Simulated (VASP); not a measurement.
# PbSe (Fm-3m) in VASP: single point with HSE06

Aim: the single point of PbSe with HSE06.

Everything below comes from runs of VASP 6.6.1. Logs are shortened: lines on timing, memory, paths and dates and some standing lists are left out, and cuts for length are marked.

### Step 1. The cell of the first run

It takes space group Fm-3m (No. 225, cubic). Conventional cell: a = 6.177 Å, b = 6.177 Å, c = 6.177 Å, α = 90.00°, β = 90.00°, γ = 90.00°. Within 4.1 Å of Pb (site symmetry m-3m) lie 6 Se at 3.09 Å. Se (site symmetry m-3m) has 6 Pb at 3.09 Å within 4.1 Å.

### Step 2. Single point, HSE06

Contents of POSCAR:

```
PbSe
1.0
    0.0000000000      3.0887022202      3.0887022202
    3.0887022202      0.0000000000      3.0887022202
    3.0887022202      3.0887022202      0.0000000000
Pb Se
1 1
Direct
    0.0000000000      0.0000000000      0.0000000000
    0.5000000000      0.5000000000      0.5000000000
```

Contents of INCAR.step1:

```
ALGO = Normal
EDIFF = 1E-5
ENCUT = 400
GGA = PE
GGA_COMPAT = False
ISIF = 2
ISMEAR = 0
LASPH = True
LCHARG = False
LREAL = False
LWAVE = True
NBANDS = 17
NELM = 120
PREC = Accurate
SIGMA = 0.01
```

Contents of INCAR.step2:

```
ALGO = Normal
EDIFF = 1E-6
ENCUT = 400
GGA = PE
GGA_COMPAT = False
HFSCREEN = 0.2079
ISIF = 2
ISMEAR = 0
ISTART = 1
LASPH = True
LCHARG = False
LHFCALC = True
LREAL = False
LWAVE = False
NBANDS = 17
NELM = 120
PREC = Accurate
PRECFOCK = Normal
SIGMA = 0.01
```

Contents of KPOINTS:

```
k-points
0
Gamma
  6 6 6
```

Potentials or basis: VASP PAW PBE potentials, release 64 (Pb_d, Se).

Run with:

```sh
> cat potpaw_PBE.64/Pb_d/POTCAR potpaw_PBE.64/Se/POTCAR > POTCAR
> cp INCAR.step1 INCAR
> mpirun -np 1 vasp_std > vasp.out
> cp INCAR.step2 INCAR
> mpirun -np 1 vasp_std > vasp.out
```

OUTCAR:

```text
EDIFF = 1E-6
   ENCUT = 400
   GGA = PE
   HFSCREEN = 0.2079
   ISIF = 2
   ISMEAR = 0
   ISTART = 1
   LASPH = True
   LHFCALC = True
   LREAL = False
   NELM = 120
   PREC = Accurate
   PRECFOCK = Normal

 ion  position               nearest neighbor table
   1  0.000  0.000  0.000-   2 3.09   2 3.09   2 3.09   2 3.09   2 3.09   2 3.09
   2  0.500  0.500  0.500-   1 3.09   1 3.09   1 3.09   1 3.09   1 3.09   1 3.09

  LATTYP: Found a face centered cubic cell.
 ALAT       =     6.1774044404

  Lattice vectors:

 A1 = (   0.0000000000,   3.0887022202,   3.0887022202)
 A2 = (   3.0887022202,   0.0000000000,   3.0887022202)
 A3 = (   3.0887022202,   3.0887022202,   0.0000000000)

Analysis of symmetry for initial positions (statically):
=====================================================================
 Subroutine PRICEL returns:
 Original cell was already a primitive cell.

 Routine SETGRP: Setting up the symmetry group for a
 face centered cubic supercell.

 Subroutine GETGRP returns: Found 48 space group operations
 (whereof 48 operations were pure point group operations)
 out of a pool of 48 trial point group operations.

The static configuration has the point symmetry O_h .

Analysis of symmetry for dynamics (positions and initial velocities):
=====================================================================
 Subroutine PRICEL returns:
 Original cell was already a primitive cell.

 Routine SETGRP: Setting up the symmetry group for a
 face centered cubic supercell.

 Subroutine GETGRP returns: Found 48 space group operations
 (whereof 48 operations were pure point group operations)
 out of a pool of 48 trial point group operations.

The dynamic configuration has the point symmetry O_h .

 Subroutine INISYM returns: Found 48 space group operations
 (whereof 48 operations are pure point group operations),
 and found     1 'primitive' translations

----------------------------------------------------------------------------------------

                                     Primitive cell

  volume of cell :      58.9329

  direct lattice vectors                    reciprocal lattice vectors
     0.000000000  3.088702220  3.088702220    -0.161880286  0.161880286  0.161880286
     3.088702220  0.000000000  3.088702220     0.161880286 -0.161880286  0.161880286
     3.088702220  3.088702220  0.000000000     0.161880286  0.161880286 -0.161880286

  length of vectors
     4.368084570  4.368084570  4.368084570     0.280384881  0.280384881  0.280384881

  position of ions in fractional coordinates (direct lattice)
     0.000000000  0.000000000  0.000000000
     0.500000000  0.500000000  0.500000000

  ion indices of the primitive-cell ions
   primitive index   ion index
                 1           1
                 2           2

----------------------------------------------------------------------------------------

 KPOINTS: k-points

Automatic generation of k-mesh.
 Grid dimensions read from file:
 generate k-points for:    6    6    6

 Generating k-lattice:

  Cartesian coordinates                     Fractional coordinates (reciprocal lattice)
    -0.026980048  0.026980048  0.026980048     0.166666667  0.000000000  0.000000000
     0.026980048 -0.026980048  0.026980048     0.000000000  0.166666667  0.000000000
     0.026980048  0.026980048 -0.026980048     0.000000000  0.000000000  0.166666667

  Length of vectors
     0.046730813  0.046730813  0.046730813

  Shift w.r.t. Gamma in fractional coordinates (k-lattice)
     0.000000000  0.000000000  0.000000000

 Subroutine IBZKPT returns following result:
 ===========================================

 Found     16 irreducible k-points:

 Following reciprocal coordinates:
            Coordinates               Weight
  0.000000  0.000000  0.000000      1.000000
  0.166667  0.000000  0.000000      8.000000
  0.333333  0.000000  0.000000      8.000000
  0.500000  0.000000  0.000000      4.000000
  0.166667  0.166667  0.000000      6.000000
  0.333333  0.166667  0.000000     24.000000
[... 8 lines left out ...]
 -0.333333  0.333333  0.166667     24.000000
 -0.333333  0.500000  0.166667     12.000000
   k-points           NKPTS =     16   k-points in BZ     NKDIM =    216   number of bands    NBANDS=     17
   number of dos      NEDOS =    301   number of ions     NIONS =      2
   total plane-waves  NPLWV =  21952
   dimension x,y,z NGX =    28 NGY =   28 NGZ =   28
   dimension x,y,z NGXF=    56 NGYF=   56 NGZF=   56
   ions per type =               1   1
   NGX,Y,Z   is equivalent  to a cutoff of  10.66, 10.66, 10.66 a.u.
   NGXF,Y,Z  is equivalent  to a cutoff of  21.31, 21.31, 21.31 a.u.
 SYSTEM =  unknown system
   PREC   = accura    normal or accurate (medium, high low for compatibility)
   ISTART =      1    job   : 0-new  1-cont  2-samecut
   ICHARG =      0    charge: 1-file 2-atom 10-const
   ISPIN  =      1    spin polarized calculation?
   LNONCOLLINEAR =      F non collinear calculations
   LSORBIT =      F    spin-orbit coupling
   LASPH  =      T    aspherical Exc in radial PAW
   ENCUT  =  400.0 eV  29.40 Ry    5.42 a.u.   7.12  7.12  7.12*2*pi/ulx,y,z
   NELM   =    120;   NELMIN=  2; NELMDL=  0     # of ELM steps
   EDIFF  = 0.1E-05   stopping-criterion for ELM
   LREAL  =      F    real-space projection
   EDIFFG = 0.1E-04   stopping-criterion for IOM
   NSW    =      0    number of steps for IOM
   IBRION =     -1    ionic relax: 0-MD 1-quasi-New 2-CG
   NFREE  =      0    steps in history (QN), initial steepest desc. (CG)
   ISIF   =      2    stress and relaxation
   ISYM   =      3    0-nonsym 1-usesym 2-fastsym
   POTIM  = 0.5000    time-step for ionic-motion
   TEBEG  =    0.0;   TEEND  =   0.0 temperature during run
   PSTRESS=    0.0 pullay stress
   NELECT =      20.0000    total number of electrons
   NUPDOWN=      -1.0000    fix difference up-down
   EMIN   =  10.00;   EMAX   =-10.00  energy-range for DOS
   EFERMI =   0.00;   METHOD = LEGACY
   ISMEAR =     0;   SIGMA  =   0.01  broadening in eV -4-tet -1-fermi 0-gaus
   EFERMI_NEDOS =   21; number of points for ismear=-14 and -15
   IALGO  =     38    algorithm
   IMIX   =      1    mixing-type and parameters
     AMIX     =   0.40;   BMIX     =  1.00
     AMIX_MAG =   1.60;   BMIX_MAG =  1.00
  volume/ion in A,a.u.               =      29.47       198.85
  Fermi-wavevector in a.u.,A,eV,Ry     =   1.141911  2.157898 17.741452  1.303960
  Thomas-Fermi vector in A             =   2.278610
   LORBIT       =      0    0 simple, 1 ext, 2 COOP (PROOUT), +10 PAW based schemes
   GGA     = PE    functional components
   LHFCALC =     T    Hartree Fock is set to
   PRECFOCK=normal    Normal, Fast or Accurate (Low or Medium for compatibility)
   ENCUT4O =  -1.0   cutoff for four orbital integrals eV
   NKREDX  =     1    reduce k-point grid by
   NKREDY  =     1    reduce k-point grid by
   NKREDZ  =     1    reduce k-point grid by
   AEXX    =    0.2500 exact exchange contribution
   HFSCREEN=    0.2079 screening length (either q_TF or 0.3 A-1)
   HFSCREENC=   0.2079 screening length for correlation (either q_TF or 0.3 A-1)
   ENCUTFOCK=  -1.0 apply spherical cutoff to Coloumb kernel
   IVDW    =     0    specifies the selected vdW correction
   LEPSILON=     F    determine dielectric tensor
   LRPA    =     F    only Hartree local field effects (RPA)
 non-spin polarized calculation
 Gauss-broadening in eV      SIGMA  =   0.01
  energy-cutoff  :      400.00
  volume of cell :       58.93
 maximum number of plane-waves:      1090
  NGX = 24; NGY = 24; NGZ = 24

 number of electron      20.0000005 magnetization

 Free energy of the ion-electron system (eV)
  ---------------------------------------------------
  ext. energy  EPLUGINS =         0.00000000
  ---------------------------------------------------
  free energy    TOTEN  =        -9.73804429 eV

  energy without entropy =       -9.73804429  energy(sigma->0) =       -9.73804429

 E-fermi :   4.5315     XC(G=0):  -7.8305

 val. band max:        4.4229522299   @ k =   0.5000   0.0000   0.0000
 cond. band min:       5.2261560196   @ k =   0.5000   0.0000   0.0000
 fundamental gap:      0.8032037897
 Fermi energy:         4.5315341955

 k-point     1 :       0.0000    0.0000    0.0000
  band No.  band energies     occupation
      1     -14.1422      2.00000
      2     -14.1422      2.00000
      3     -14.1382      2.00000
      4     -14.1382      2.00000
      5     -14.1382      2.00000
      6     -10.3443      2.00000
[... 9 lines left out ...]
     16      11.6586      0.00000
     17      13.4058      0.00000

 k-point     2 :       0.1667    0.0000    0.0000
  band No.  band energies     occupation
      1     -14.1480      2.00000
      2     -14.1480      2.00000
      3     -14.1374      2.00000
      4     -14.1314      2.00000
      5     -14.1314      2.00000
      6     -10.1268      2.00000
[... 9 lines left out ...]
     16      12.2643      0.00000
     17      15.0728      0.00000

 k-point     3 :       0.3333    0.0000    0.0000
  band No.  band energies     occupation
      1     -14.1606      2.00000
      2     -14.1606      2.00000
      3     -14.1362      2.00000
      4     -14.1169      2.00000
      5     -14.1169      2.00000
      6      -9.5914      2.00000
[... 9 lines left out ...]
     16      13.7874      0.00000
     17      17.0645      0.00000

 k-point     4 :       0.5000    0.0000    0.0000
  band No.  band energies     occupation
      1     -14.1669      2.00000
      2     -14.1669      2.00000
      3     -14.1358      2.00000
      4     -14.1095      2.00000
      5     -14.1095      2.00000
      6      -9.2373      2.00000
[... 9 lines left out ...]
     16      15.5003      0.00000
     17      15.5003      0.00000

 k-point     5 :       0.1667    0.1667    0.0000
  band No.  band energies     occupation
      1     -14.1616      2.00000
      2     -14.1421      2.00000
      3     -14.1380      2.00000
      4     -14.1287      2.00000
      5     -14.1287      2.00000
      6     -10.0499      2.00000
[... 9 lines left out ...]
     16      13.3429      0.00000
     17      14.0832      0.00000

 k-point     6 :       0.3333    0.1667    0.0000
  band No.  band energies     occupation
      1     -14.1818      2.00000
      2     -14.1441      2.00000
      3     -14.1412      2.00000
      4     -14.1202      2.00000
      5     -14.1146      2.00000
      6      -9.6088      2.00000
[... 9 lines left out ...]
     16      14.7193      0.00000
     17      16.1182      0.00000

 k-point     7 :       0.5000    0.1667    0.0000
  band No.  band energies     occupation
      1     -14.1884      2.00000
      2     -14.1558      2.00000
      3     -14.1337      2.00000
      4     -14.1163      2.00000
      5     -14.1076      2.00000
      6      -9.1528      2.00000
[... 9 lines left out ...]
     16      15.7351      0.00000
     17      16.0573      0.00000

 k-point     8 :      -0.3333    0.1667    0.0000
  band No.  band energies     occupation
      1     -14.1758      2.00000
      2     -14.1610      2.00000
      3     -14.1313      2.00000
      4     -14.1162      2.00000
      5     -14.1151      2.00000
      6      -9.2746      2.00000
[... 9 lines left out ...]
     16      14.9507      0.00000
     17      16.3701      0.00000
[... 43 lines left out ...]
      1     -14.2368      2.00000
      2     -14.1465      2.00000
      3     -14.1346      2.00000
      4     -14.1061      2.00000
      5     -14.1025      2.00000
      6      -8.9661      2.00000
[... 9 lines left out ...]
     16      16.5374      0.00000
     17      17.2337      0.00000

 k-point    12 :      -0.3333    0.3333    0.0000
  band No.  band energies     occupation
      1     -14.2129      2.00000
      2     -14.1483      2.00000
      3     -14.1318      2.00000
      4     -14.1163      2.00000
      5     -14.1077      2.00000
      6      -8.9389      2.00000
[... 9 lines left out ...]
     16      14.7146      0.00000
     17      16.8167      0.00000

 k-point    13 :       0.5000    0.5000    0.0000
  band No.  band energies     occupation
      1     -14.2616      2.00000
      2     -14.1542      2.00000
      3     -14.1254      2.00000
      4     -14.0985      2.00000
      5     -14.0985      2.00000
      6      -8.8622      2.00000
[... 9 lines left out ...]
     16      16.8303      0.00000
     17      18.0281      0.00000

 k-point    14 :       0.5000    0.3333    0.1667
  band No.  band energies     occupation
      1     -14.2042      2.00000
      2     -14.1462      2.00000
      3     -14.1384      2.00000
      4     -14.1140      2.00000
      5     -14.1093      2.00000
      6      -9.1864      2.00000
[... 9 lines left out ...]
     16      15.5382      0.00000
     17      15.8506      0.00000

 k-point    15 :      -0.3333    0.3333    0.1667
  band No.  band energies     occupation
      1     -14.2121      2.00000
      2     -14.1502      2.00000
      3     -14.1274      2.00000
      4     -14.1238      2.00000
      5     -14.1035      2.00000
      6      -8.9387      2.00000
[... 9 lines left out ...]
     16      16.7320      0.00000
     17      16.7432      0.00000

 k-point    16 :      -0.3333    0.5000    0.1667
  band No.  band energies     occupation
      1     -14.2377      2.00000
      2     -14.1409      2.00000
      3     -14.1388      2.00000
      4     -14.1131      2.00000
      5     -14.0985      2.00000
      6      -8.8396      2.00000
[... 9 lines left out ...]
     16      16.9404      0.00000
     17      18.0521      0.00000

------------------------ aborting loop because EDIFF is reached ----------------------------------------

  FORCE on cell =-STRESS in cart. coord.  units (eV):
  Direction    XX          YY          ZZ          XY          YZ          ZX
  --------------------------------------------------------------------------------------
  -------------------------------------------------------------------------------------
  Total       -0.1043282     -0.1043282     -0.1043282      0.0000000     -0.0000000      0.0000000
  in kB       -2.8363130     -2.8363130     -2.8363130      0.0000000     -0.0000000      0.0000000
  external PRESSURE =      -2.8363130 kB  Pullay stress =       0.0000000 kB

 VOLUME and BASIS-vectors are now :
 -----------------------------------------------------------------------------
  energy-cutoff  :      400.00
  volume of cell :       58.93
      direct lattice vectors                 reciprocal lattice vectors
     0.000000000  3.088702220  3.088702220    -0.161880286  0.161880286  0.161880286
     3.088702220  0.000000000  3.088702220     0.161880286 -0.161880286  0.161880286
     3.088702220  3.088702220  0.000000000     0.161880286  0.161880286 -0.161880286

 POSITION                                       TOTAL-FORCE (eV/Angst)
 -----------------------------------------------------------------------------------
      0.00000      0.00000      0.00000         0.000000      0.000000     -0.000000
      3.08870      3.08870      3.08870        -0.000000      0.000000      0.000000
 -----------------------------------------------------------------------------------
    total drift:                                0.000000      0.000001      0.000001

  FREE ENERGIE OF THE ION-ELECTRON SYSTEM (eV)
  ---------------------------------------------------
  free  energy   TOTEN  =        -9.7380442935 eV

  energy  without entropy=       -9.7380442935  energy(sigma->0) =       -9.73804429
```

It took 1.6 h on 1 thread of Intel Xeon 8259CL, shared host; peak memory 0.28 GiB.

Results:

- Free energy: -9.7380 eV
- Pressure: -0.3 GPa
- Band gap on the k mesh: 0.80 eV

Levels at points of the mesh, in eV from the valence-band top:
```tsv
k point	band 8	band 9	band 10	band 11	band 12	band 13
(0.00, 0.00, 0.00)	-2.04	-2.04	-2.04	5.44	5.44	5.44
(0.50, 0.00, 0.00)	-1.64	-1.64	0.00	0.80	2.25	2.25
(0.50, 0.50, 0.00)	-5.33	-3.47	-3.47	4.30	6.37	6.37
```

Caveat: the PAW data sets were made with another functional, which shifts forces and pressure a little; spin-orbit coupling is left out, which moves the levels of the heavy elements. A k mesh can miss the band edges.
